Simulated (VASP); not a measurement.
# Fe (Im-3m) in VASP: single point with HSE06

Aim: the single point of Fe with HSE06.

All numbers are computed with VASP 6.6.1; they aren't measurements. Logs are shortened: lines on timing, memory, paths and dates and some standing lists are left out, and cuts for length are marked.

## (1) The cell of the first run

The structure is cubic, space group Im-3m (No. 229). The conventional cell has a = 2.860 Å, b = 2.860 Å, c = 2.860 Å, α = 90.00°, β = 90.00°, γ = 90.00°. Fe (site symmetry m-3m) has 14 Fe at 2.48 to 2.86 Å within 3.3 Å.

## (2) Single point, HSE06

POSCAR

```
Fe
1.0
   -1.4302000000      1.4302000000      1.4302000000
    1.4302000000     -1.4302000000      1.4302000000
    2.8604000000      2.8604000000     -2.8604000000
Fe
2
Direct
    0.0000000000      0.0000000000      0.0000000000
    0.0000000000      0.0000000000      0.5000000000
```

INCAR.step1

```
ALGO = All
EDIFF = 1E-5
ENCUT = 450
GGA = PE
GGA_COMPAT = F
ISEARCH = 1
ISIF = 2
ISMEAR = -1
KPAR = 4
LASPH = T
LREAL = F
LWAVE = T
NBANDS = 15
NELM = 300
PREC = Accurate
SIGMA = 0.1
```

INCAR.step2

```
ALGO = All
EDIFF = 1E-6
ENCUT = 450
GGA = PE
GGA_COMPAT = F
HFSCREEN = 0.2079
ISEARCH = 1
ISIF = 2
ISMEAR = -1
ISTART = 1
KPAR = 4
LASPH = T
LCHARG = T
LHFCALC = T
LREAL = F
LVHAR = T
LWAVE = F
NBANDS = 15
NELM = 300
PREC = Accurate
PRECFOCK = Normal
SIGMA = 0.1
```

KPOINTS

```
k-points
0
Gamma
  6 6 3
```

Potentials or basis: VASP PAW PBE potentials, release 64 (Fe).

Command:

```
$ cat potpaw_PBE.64/Fe/POTCAR > POTCAR
$ cp INCAR.step1 INCAR
$ mpirun -np 4 vasp_std > vasp.out
$ cp INCAR.step2 INCAR
$ mpirun -np 4 vasp_std > vasp.out
```

OUTCAR:

```text
EDIFF = 1E-6
   ENCUT = 450
   GGA = PE
   HFSCREEN = 0.2079
   ISIF = 2
   ISMEAR = -1
   ISTART = 1
   LASPH = T
   LHFCALC = T
   LREAL = F
   NELM = 300
   PREC = Accurate
   PRECFOCK = Normal

 ion  position               nearest neighbor table
   1  0.000  0.000  0.000-   2 2.48   2 2.48   2 2.48   2 2.48   2 2.86   2 2.86   2 2.86   2 2.86

   2  0.000  0.000  0.500-   1 2.48   1 2.48   1 2.48   1 2.48   1 2.86   1 2.86   1 2.86   1 2.86

  LATTYP: Found a base centered orthorhombic cell.
 ALAT       =     2.8604000000
 B/A-ratio  =     1.4142135624
 C/A-ratio  =     1.4142135624

  Lattice vectors:

 A1 = (  -1.4302000000,   1.4302000000,   1.4302000000)
 A2 = (   1.4302000000,  -1.4302000000,   1.4302000000)
 A3 = (   2.8604000000,   2.8604000000,   0.0000000000)

Analysis of symmetry for initial positions (statically):
=====================================================================
 Subroutine PRICEL returns following result:

  LATTYP: Found a body centered cubic cell.
 ALAT       =     2.8604000000

  Lattice vectors:

 A1 = (  -1.4302000000,   1.4302000000,   1.4302000000)
 A2 = (   1.4302000000,  -1.4302000000,   1.4302000000)
 A3 = (   1.4302000000,   1.4302000000,  -1.4302000000)

   2 primitive cells build up your supercell.

 Routine SETGRP: Setting up the symmetry group for a
 base centered orthorhombic supercell.

 Subroutine GETGRP returns: Found  8 space group operations
 (whereof  8 operations were pure point group operations)
 out of a pool of  8 trial point group operations.

The static configuration has the point symmetry D_2h.

Analysis of symmetry for dynamics (positions and initial velocities):
=====================================================================
 Subroutine PRICEL returns following result:

  LATTYP: Found a body centered cubic cell.
 ALAT       =     2.8604000000

  Lattice vectors:

 A1 = (  -1.4302000000,   1.4302000000,   1.4302000000)
 A2 = (   1.4302000000,  -1.4302000000,   1.4302000000)
 A3 = (   1.4302000000,   1.4302000000,  -1.4302000000)

   2 primitive cells build up your supercell.

 Routine SETGRP: Setting up the symmetry group for a
 base centered orthorhombic supercell.

 Subroutine GETGRP returns: Found  8 space group operations
 (whereof  8 operations were pure point group operations)
 out of a pool of  8 trial point group operations.

The dynamic configuration has the point symmetry D_2h.

 Subroutine INISYM returns: Found  8 space group operations
 (whereof  8 operations are pure point group operations),
 and found     2 'primitive' translations

----------------------------------------------------------------------------------------

                                     Primitive cell

  volume of cell :      11.7017

  direct lattice vectors                    reciprocal lattice vectors
    -1.430200000  1.430200000  1.430200000     0.000000000  0.349601454  0.349601454
     1.430200000 -1.430200000  1.430200000     0.349601454  0.000000000  0.349601454
     1.430200000  1.430200000 -1.430200000     0.349601454  0.349601454  0.000000000

  length of vectors
     2.477179065  2.477179065  2.477179065     0.494411118  0.494411118  0.494411118

  position of ions in fractional coordinates (direct lattice)
     0.000000000  0.000000000  0.000000000

  ion indices of the primitive-cell ions
   primitive index   ion index
                 1           1

----------------------------------------------------------------------------------------

 KPOINTS: k-points

Automatic generation of k-mesh.
 Grid dimensions read from file:
 generate k-points for:    6    6    3

 Generating k-lattice:

  Cartesian coordinates                     Fractional coordinates (reciprocal lattice)
     0.000000000  0.058266909  0.058266909     0.166666667  0.000000000  0.000000000
     0.058266909  0.000000000  0.058266909     0.000000000  0.166666667  0.000000000
     0.058266909  0.058266909  0.000000000     0.000000000  0.000000000  0.333333333

  Length of vectors
     0.082401853  0.082401853  0.082401853

  Shift w.r.t. Gamma in fractional coordinates (k-lattice)
     0.000000000  0.000000000  0.000000000

 Subroutine IBZKPT returns following result:
 ===========================================

 Found     26 irreducible k-points:

 Following reciprocal coordinates:
            Coordinates               Weight
  0.000000  0.000000  0.000000      1.000000
  0.166667  0.000000  0.000000      8.000000
  0.333333  0.000000  0.000000      8.000000
  0.500000  0.000000  0.000000      2.000000
  0.166667  0.166667  0.000000      4.000000
  0.333333  0.166667  0.000000      4.000000
[... 16 lines left out ...]
 -0.166667  0.333333  0.333333      4.000000
  0.500000  0.500000  0.333333      2.000000
 [... further k-points ...]
   k-points           NKPTS =     26   k-points in BZ     NKDIM =    108   number of bands    NBANDS=     15
   number of dos      NEDOS =    301   number of ions     NIONS =      2
   total plane-waves  NPLWV =  11664
   dimension x,y,z NGX =    18 NGY =   18 NGZ =   36
   dimension x,y,z NGXF=    36 NGYF=   36 NGZF=   72
   ions per type =               2
   NGX,Y,Z   is equivalent  to a cutoff of  12.08, 12.08, 12.08 a.u.
   NGXF,Y,Z  is equivalent  to a cutoff of  24.16, 24.16, 24.16 a.u.
 SYSTEM =  unknown system
   PREC   = accura    normal or accurate (medium, high low for compatibility)
   ISTART =      1    job   : 0-new  1-cont  2-samecut
   ICHARG =      0    charge: 1-file 2-atom 10-const
   ISPIN  =      1    spin polarized calculation?
   LNONCOLLINEAR =      F non collinear calculations
   LSORBIT =      F    spin-orbit coupling
   LASPH  =      T    aspherical Exc in radial PAW
   ENCUT  =  450.0 eV  33.07 Ry    5.75 a.u.   4.28  4.28  8.57*2*pi/ulx,y,z
   NELM   =    300;   NELMIN=  2; NELMDL=  0     # of ELM steps
   EDIFF  = 0.1E-05   stopping-criterion for ELM
   LREAL  =      F    real-space projection
   EDIFFG = 0.1E-04   stopping-criterion for IOM
   NSW    =      0    number of steps for IOM
   IBRION =     -1    ionic relax: 0-MD 1-quasi-New 2-CG
   NFREE  =      0    steps in history (QN), initial steepest desc. (CG)
   ISIF   =      2    stress and relaxation
   ISYM   =      3    0-nonsym 1-usesym 2-fastsym
   POTIM  = 0.5000    time-step for ionic-motion
   TEBEG  =    0.0;   TEEND  =   0.0 temperature during run
   PSTRESS=    0.0 pullay stress
   NELECT =      16.0000    total number of electrons
   NUPDOWN=      -1.0000    fix difference up-down
   EMIN   =  10.00;   EMAX   =-10.00  energy-range for DOS
   EFERMI =   0.00;   METHOD = LEGACY
   ISMEAR =    -1;   SIGMA  =   0.10  broadening in eV -4-tet -1-fermi 0-gaus
   EFERMI_NEDOS =   21; number of points for ismear=-14 and -15
   IALGO  =     58    algorithm
   IMIX   =      4    mixing-type and parameters
     AMIX     =   0.40;   BMIX     =  1.00
     AMIX_MAG =   1.60;   BMIX_MAG =  1.00
  volume/ion in A,a.u.               =      11.70        78.97
  Fermi-wavevector in a.u.,A,eV,Ry     =   1.442186  2.725337 28.298779  2.079902
  Thomas-Fermi vector in A             =   2.560735
   LORBIT       =      0    0 simple, 1 ext, 2 COOP (PROOUT), +10 PAW based schemes
   GGA     = PE    functional components
   LHFCALC =     T    Hartree Fock is set to
   PRECFOCK=normal    Normal, Fast or Accurate (Low or Medium for compatibility)
   ENCUT4O =  -1.0   cutoff for four orbital integrals eV
   NKREDX  =     1    reduce k-point grid by
   NKREDY  =     1    reduce k-point grid by
   NKREDZ  =     1    reduce k-point grid by
   AEXX    =    0.2500 exact exchange contribution
   HFSCREEN=    0.2079 screening length (either q_TF or 0.3 A-1)
   HFSCREENC=   0.2079 screening length for correlation (either q_TF or 0.3 A-1)
   ENCUTFOCK=  -1.0 apply spherical cutoff to Coloumb kernel
   IVDW    =     0    specifies the selected vdW correction
   LEPSILON=     F    determine dielectric tensor
   LRPA    =     F    only Hartree local field effects (RPA)
 non-spin polarized calculation
  energy-cutoff  :      450.00
  volume of cell :       23.40
 maximum number of plane-waves:       516
 NGX is ok and might be reduce to    18
  NGX = 14; NGY = 14; NGZ = 28
   NGX =  9   NGY =  9   NGZ = 17

 number of electron      16.0000001 magnetization

 Free energy of the ion-electron system (eV)
  ---------------------------------------------------
  ext. energy  EPLUGINS =         0.00000000
  ---------------------------------------------------
  free energy    TOTEN  =       -18.41555269 eV

  energy without entropy =      -18.37533051  energy(sigma->0) =      -18.39544160

 E-fermi :   5.7206     XC(G=0): -10.5616

 val. band max:        5.6687844751   @ k =   0.0000   0.0000   0.0000
 cond. band min:       5.8566963326   @ k =   0.5000   0.0000   0.0000
 fundamental gap:      0.1879118575
 Fermi energy:         5.7206197744

 k-point     1 :       0.0000    0.0000    0.0000
  band No.  band energies     occupation
      1      -3.9723      2.00000
      2       0.0465      2.00000
      3       1.2952      2.00000
      4       2.4883      2.00000
      5       2.4885      2.00000
      6       2.4885      2.00000
      7       5.6688      1.25241
      8       5.8567      0.40799
      9       6.2702      0.00821
     10       7.0837      0.00000
     11       7.0840      0.00000
     12       7.2487      0.00000
     13      13.9340      0.00000
     14      24.5534      0.00000
     15      26.8024      0.00000
[... 397 lines left out ...]
 k-point    24 :       0.5000    0.5000    0.3333
  band No.  band energies     occupation
      1       0.9097      2.00000
      2       1.8056      2.00000
      3       1.9434      2.00000
      4       2.0478      2.00000
      5       3.6836      2.00000
      6       3.8913      2.00000
      7       4.3522      2.00000
      8       5.1194      1.99513
      9       5.2384      1.98404
     10       5.5091      1.78453
     11      10.0490      0.00000
     12      13.7134      0.00000
     13      14.0983      0.00000
     14      14.9421      0.00000
     15      18.1661      0.00000

 [... further k-points ...]

------------------------ aborting loop because EDIFF is reached ----------------------------------------

  FORCE on cell =-STRESS in cart. coord.  units (eV):
  Direction    XX          YY          ZZ          XY          YZ          ZX
  --------------------------------------------------------------------------------------
  -------------------------------------------------------------------------------------
  Total       -1.5781204     -1.5781204     -1.5784076     -0.0631626      0.0000000      0.0000000
  in kB     -108.0364738   -108.0364738   -108.0561366     -4.3240445      0.0000000      0.0000000
  external PRESSURE =    -108.0430281 kB  Pullay stress =       0.0000000 kB

 VOLUME and BASIS-vectors are now :
 -----------------------------------------------------------------------------
  energy-cutoff  :      450.00
  volume of cell :       23.40
      direct lattice vectors                 reciprocal lattice vectors
    -1.430200000  1.430200000  1.430200000     0.000000000  0.349601454  0.349601454
     1.430200000 -1.430200000  1.430200000     0.349601454  0.000000000  0.349601454
     2.860400000  2.860400000 -2.860400000     0.174800727  0.174800727  0.000000000

 POSITION                                       TOTAL-FORCE (eV/Angst)
 -----------------------------------------------------------------------------------
      0.00000      0.00000      0.00000         0.000000     -0.000000      0.000000
      1.43020      1.43020     -1.43020        -0.000000      0.000000     -0.000000
 -----------------------------------------------------------------------------------
    total drift:                               -0.000000      0.000000     -0.000000

  FREE ENERGIE OF THE ION-ELECTRON SYSTEM (eV)
  ---------------------------------------------------
  free  energy   TOTEN  =       -18.4155526919 eV

  energy  without entropy=      -18.3753218150  energy(sigma->0) =      -18.39543725
```

It took 30 min on 4 MPI ranks of Intel Xeon 6975P-C (Granite Rapids), shared host; peak memory 0.23 GiB.

What came out:

```yaml
Free_energy: -18.4156 eV
Pressure: -10.8 GPa
Band_gap_on_the_k_mesh: zero (bands 8 and 9 overlap by 1.65 eV)
```

Levels at points of the mesh, in eV from the Fermi level:
```csv
k point,band 6,band 7,band 8,band 9,band 10,band 11
"(0.00, 0.00, 0.00)",-3.23,-0.05,0.14,0.55,1.36,1.36
"(0.50, 0.00, 0.00)",-0.05,0.14,0.14,0.55,0.55,1.53
"(0.50, 0.50, 0.00)",-0.59,-0.59,-0.05,0.14,0.55,1.53
```

Caveat: the k points lie up to 0.52 Å⁻¹ apart, too coarse for converged energies and pressures of a metal; the PAW data sets were made with another functional, which shifts forces and pressure a little; the run has no spin polarisation. Spin polarisation is off, so any magnetic state and its effect on volume and gap are missing.

The gap in the log of VASP goes by the Fermi energy; the results here count the filled bands.